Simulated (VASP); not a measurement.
# Ti4RuC (P4/mmm) in VASP: single point with PBE

Aim: the single point of Ti4RuC with PBE.

Program: VASP 6.6.1. These are calculated values, not measurements. Logs are shortened: lines on timing, memory, paths and dates and some standing lists are left out, and cuts for length are marked.

### Step 1. The cell of the first run

It takes space group P4/mmm (No. 123, tetragonal). Conventional cell: a = 3.028 Å, b = 3.028 Å, c = 8.843 Å, α = 90.00°, β = 90.00°, γ = 90.00°. Within 3.5 Å of Ti (site symmetry 4mm) lie 4 Ru at 2.63 Å and 9 Ti at 2.77 to 3.06 Å and 1 C at 2.89 Å. Within 3.1 Å of Ti (site symmetry 4mm) lie 9 Ti at 2.27 to 3.03 Å and 4 C at 2.42 Å. Within 3.5 Å of Ru (site symmetry 4/mmm) lie 10 Ti at 2.63 to 3.29 Å and 4 Ru at 3.03 Å. C (site symmetry 4/mmm) has 10 Ti at 2.42 to 2.89 Å and 4 C at 3.03 Å within 3.2 Å.

The cell was generated, and may not be a known phase.

### Step 2. Single point, PBE

Input file INCAR:

```
SYSTEM = Ti4RuC
  PREC = Accurate
  ENCUT = 600
  EDIFF = 1E-6
  ISMEAR = 0
  SIGMA = 0.2
  LREAL = .False.
  LASPH = .True.
  NELM = 120
  ALGO = Normal
  ISIF = 2
  LWAVE = .False.
  LCHARG = .True.
  GGA = PE
  LELF = .True.
  LVHAR = .True.
  NBANDS = 42
  GGA_COMPAT = .False.
```

Input file KPOINTS:

```
regular mesh
0
Gamma
  5 5 2
  0 0 0
```

Input file POSCAR:

```
Ti4RuC
1.0
    3.0283110249      0.0000000000      0.0000000000
    0.0000000000      3.0283110249      0.0000000000
    0.0000000000      0.0000000000      8.8433816433
Ti Ru C
4 1 1
Direct
    0.5000000000      0.5000000000      0.1731380457
    0.0000000000      0.0000000000      0.6283262744
    0.0000000000      0.0000000000      0.3716737256
    0.5000000000      0.5000000000      0.8268619543
    0.0000000000      0.0000000000      0.0000000000
    0.5000000000      0.5000000000      0.5000000000
```

Potentials or basis: VASP PAW PBE potentials, release 64 (Ti_sv, Ru_pv, C).

The run is started by

```console
$ cat potpaw_PBE.64/Ti_sv/POTCAR potpaw_PBE.64/Ru_pv/POTCAR potpaw_PBE.64/C/POTCAR > POTCAR
$ mpirun -np 1 vasp_std > vasp.out
```

OUTCAR:

```text
SYSTEM = Ti4RuC
   PREC = Accurate
   ENCUT = 600
   EDIFF = 1E-6
   ISMEAR = 0
   LREAL = .False.
   LASPH = .True.
   NELM = 120
   ISIF = 2
   GGA = PE

 ion  position               nearest neighbor table
   1  0.500  0.500  0.173-   5 2.63   5 2.63   5 2.63   5 2.63   3 2.77   3 2.77   3 2.77   3 2.77

   2  0.000  0.000  0.628-   3 2.27   6 2.42   6 2.42   6 2.42   6 2.42   4 2.77   4 2.77   4 2.77
                             4 2.77
   3  0.000  0.000  0.372-   2 2.27   6 2.42   6 2.42   6 2.42   6 2.42   1 2.77   1 2.77   1 2.77
                             1 2.77
   4  0.500  0.500  0.827-   5 2.63   5 2.63   5 2.63   5 2.63   2 2.77   2 2.77   2 2.77   2 2.77

   5  0.000  0.000  0.000-   1 2.63   4 2.63   1 2.63   4 2.63   1 2.63   4 2.63   1 2.63   4 2.63

   6  0.500  0.500  0.500-   2 2.42   3 2.42   2 2.42   3 2.42   2 2.42   3 2.42   2 2.42   3 2.42

  LATTYP: Found a simple tetragonal cell.
 ALAT       =     3.0283110249
 C/A-ratio  =     2.9202355936

  Lattice vectors:

 A1 = (   3.0283110249,   0.0000000000,   0.0000000000)
 A2 = (   0.0000000000,   3.0283110249,   0.0000000000)
 A3 = (   0.0000000000,   0.0000000000,   8.8433816433)

Analysis of symmetry for initial positions (statically):
=====================================================================
 Subroutine PRICEL returns:
 Original cell was already a primitive cell.

 Routine SETGRP: Setting up the symmetry group for a
 simple tetragonal supercell.

 Subroutine GETGRP returns: Found 16 space group operations
 (whereof 16 operations were pure point group operations)
 out of a pool of 16 trial point group operations.

The static configuration has the point symmetry D_4h.

Analysis of symmetry for dynamics (positions and initial velocities):
=====================================================================
 Subroutine PRICEL returns:
 Original cell was already a primitive cell.

 Routine SETGRP: Setting up the symmetry group for a
 simple tetragonal supercell.

 Subroutine GETGRP returns: Found 16 space group operations
 (whereof 16 operations were pure point group operations)
 out of a pool of 16 trial point group operations.

The dynamic configuration has the point symmetry D_4h.

 Subroutine INISYM returns: Found 16 space group operations
 (whereof 16 operations are pure point group operations),
 and found     1 'primitive' translations

[... 89 lines left out ...]
   EDIFF  = 0.1E-05   stopping-criterion for ELM
   LREAL  =      F    real-space projection
   EDIFFG = 0.1E-04   stopping-criterion for IOM
   NSW    =      0    number of steps for IOM
   IBRION =     -1    ionic relax: 0-MD 1-quasi-New 2-CG
   NFREE  =      0    steps in history (QN), initial steepest desc. (CG)
   ISIF   =      2    stress and relaxation
   ISYM   =      2    0-nonsym 1-usesym 2-fastsym
   POTIM  = 0.5000    time-step for ionic-motion
   TEBEG  =    0.0;   TEEND  =   0.0 temperature during run
   PSTRESS=    0.0 pullay stress
   NELECT =      66.0000    total number of electrons
   NUPDOWN=      -1.0000    fix difference up-down
   EMIN   =  10.00;   EMAX   =-10.00  energy-range for DOS
   EFERMI =   0.00;   METHOD = LEGACY
   ISMEAR =     0;   SIGMA  =   0.20  broadening in eV -4-tet -1-fermi 0-gaus
   EFERMI_NEDOS =   21; number of points for ismear=-14 and -15
   IALGO  =     38    algorithm
   IMIX   =      4    mixing-type and parameters
     AMIX     =   0.40;   BMIX     =  1.00
     AMIX_MAG =   1.60;   BMIX_MAG =  1.00
  volume/ion in A,a.u.               =      13.52        91.21
  Fermi-wavevector in a.u.,A,eV,Ry     =   1.528445  2.888341 31.785154  2.336143
  Thomas-Fermi vector in A             =   2.636202
   LORBIT       =      0    0 simple, 1 ext, 2 COOP (PROOUT), +10 PAW based schemes
   GGA     = PE    functional components
   LHFCALC =     F    Hartree Fock is set to
   AEXX    =    0.0000 exact exchange contribution
   IVDW    =     0    specifies the selected vdW correction
   LEPSILON=     F    determine dielectric tensor
   LRPA    =     F    only Hartree local field effects (RPA)
 non-spin polarized calculation
 Gauss-broadening in eV      SIGMA  =   0.20
  energy-cutoff  :      600.00
  volume of cell :       81.10
 maximum number of plane-waves:      2728
   NGX = 13   NGY = 13   NGZ = 35

 number of electron      66.0000007 magnetization

 Free energy of the ion-electron system (eV)
  ---------------------------------------------------
  ext. energy  EPLUGINS =         0.00000000
  ---------------------------------------------------
  free energy    TOTEN  =       -51.18445689 eV

  energy without entropy =      -51.12012268  energy(sigma->0) =      -51.15228978

 E-fermi :   9.8249     XC(G=0): -12.5374

 val. band max:        9.7809897063   @ k =   0.4000   0.4000   0.0000
 cond. band min:       9.8572977485   @ k =   0.4000   0.0000   0.0000
 fundamental gap:      0.0763080422
 Fermi energy:         9.8249008440

 k-point     1 :       0.0000    0.0000    0.0000
  band No.  band energies     occupation
      1     -46.7672      2.00000
      2     -46.6967      2.00000
      3     -46.6266      2.00000
      4     -46.4134      2.00000
      5     -32.6265      2.00000
      6     -32.4875      2.00000
[... 529 lines left out ...]
     41      13.1810      0.00000
     42      13.2867      0.00000

------------------------ aborting loop because EDIFF is reached ----------------------------------------

  FORCE on cell =-STRESS in cart. coord.  units (eV):
  Direction    XX          YY          ZZ          XY          YZ          ZX
  --------------------------------------------------------------------------------------
  -------------------------------------------------------------------------------------
  Total       -0.1343060     -0.1343060      0.0396574      0.0000000      0.0000000     -0.0000000
  in kB       -2.6533010     -2.6533010      0.7834579      0.0000000      0.0000000     -0.0000000
  external PRESSURE =      -1.5077147 kB  Pullay stress =       0.0000000 kB

 VOLUME and BASIS-vectors are now :
 -----------------------------------------------------------------------------
  energy-cutoff  :      600.00
  volume of cell :       81.10
      direct lattice vectors                 reciprocal lattice vectors
     3.028311025  0.000000000  0.000000000     0.330217072  0.000000000  0.000000000
     0.000000000  3.028311025  0.000000000     0.000000000  0.330217072  0.000000000
     0.000000000  0.000000000  8.843381643     0.000000000  0.000000000  0.113078915

 POSITION                                       TOTAL-FORCE (eV/Angst)
 -----------------------------------------------------------------------------------
      1.51416      1.51416      1.53113        -0.000000     -0.000000      0.004814
      0.00000      0.00000      5.55653        -0.000000      0.000000      0.060772
      0.00000      0.00000      3.28685        -0.000000      0.000000     -0.060772
      1.51416      1.51416      7.31226         0.000000      0.000000     -0.004814
      0.00000      0.00000      0.00000        -0.000000      0.000000     -0.000000
      1.51416      1.51416      4.42169        -0.000000      0.000000     -0.000000
 -----------------------------------------------------------------------------------
    total drift:                                0.000000     -0.000000      0.000000

  FREE ENERGIE OF THE ION-ELECTRON SYSTEM (eV)
  ---------------------------------------------------
  free  energy   TOTEN  =       -51.1844568869 eV

  energy  without entropy=      -51.1201226759  energy(sigma->0) =      -51.15228978
```

OSZICAR:

```text
N       E                     dE             d eps       ncg     rms          rms(c)
DAV:   1     0.984270971394E+03    0.98427E+03   -0.35996E+04  1008   0.215E+03
DAV:   2     0.630868903964E+02   -0.92118E+03   -0.89900E+03  1008   0.642E+02
DAV:   3    -0.465686450061E+02   -0.10966E+03   -0.10558E+03  1590   0.191E+02
DAV:   4    -0.580773306030E+02   -0.11509E+02   -0.11383E+02  1544   0.559E+01
DAV:   5    -0.586796829559E+02   -0.60235E+00   -0.60181E+00  1552   0.111E+01    0.237E+01
DAV:   6    -0.524418244235E+02    0.62379E+01   -0.53487E+01  1422   0.428E+01    0.118E+01
DAV:   7    -0.524862004168E+02   -0.44376E-01   -0.21452E+01  1330   0.262E+01    0.923E+00
DAV:   8    -0.511464285966E+02    0.13398E+01   -0.57531E+00  1336   0.139E+01    0.358E+00
DAV:   9    -0.511914791760E+02   -0.45051E-01   -0.86876E-01  1536   0.666E+00    0.267E+00
DAV:  10    -0.511924669480E+02   -0.98777E-03   -0.50379E-01  1464   0.606E+00    0.193E+00
DAV:  11    -0.511855255636E+02    0.69414E-02   -0.17330E-01  1572   0.413E+00    0.443E-01
DAV:  12    -0.511842708848E+02    0.12547E-02   -0.29518E-02  1472   0.123E+00    0.113E-01
DAV:  13    -0.511844051781E+02   -0.13429E-03   -0.29335E-03  1510   0.344E-01    0.750E-02
DAV:  14    -0.511844460283E+02   -0.40850E-04   -0.42560E-04  1416   0.118E-01    0.510E-02
DAV:  15    -0.511844625978E+02   -0.16570E-04   -0.11783E-04  1528   0.624E-02    0.222E-02
DAV:  16    -0.511844568845E+02    0.57133E-05   -0.18100E-05  1368   0.307E-02    0.646E-03
DAV:  17    -0.511844568869E+02   -0.23756E-08   -0.18014E-06   960   0.125E-02
   1 F= -.51184457E+02 E0= -.51152290E+02  d E =-.643342E-01
```

stdout:

```text
POSCAR found type information on POSCAR TiRuC
 POSCAR found :  3 types and       6 ions
 scaLAPACK will be used
 LDA part: xc-table for (Slater+PW92), standard interpolation
 POSCAR, INCAR and KPOINTS ok, starting setup
 FFT: planning ... GRIDC
 FFT: planning ... GRID_SOFT
 FFT: planning ... GRID
 WAVECAR not read
 entering main loop
```

Wall time 56 s (1 thread of Intel Xeon 8481C, shared host); peak memory 0.21 GiB.

Results:

* Free energy: -51.1845 eV
* Pressure: -0.2 GPa
* Largest force: 0.061 eV/Å
* Band gap on the k mesh: zero (bands 33 and 34 overlap by 0.52 eV)

Forces in eV/Å, atoms in the order of the input:
```
Ti   0.000  0.000  0.005
Ti   0.000  0.000  0.061
Ti   0.000  0.000 -0.061
Ti   0.000  0.000 -0.005
Ru   0.000  0.000  0.000
C    0.000  0.000  0.000
```

Caveat: the k points lie up to 0.41 Å⁻¹ apart, too coarse for converged energies and pressures of a metal.

The gap in the log of VASP goes by the Fermi energy; the results here count the filled bands.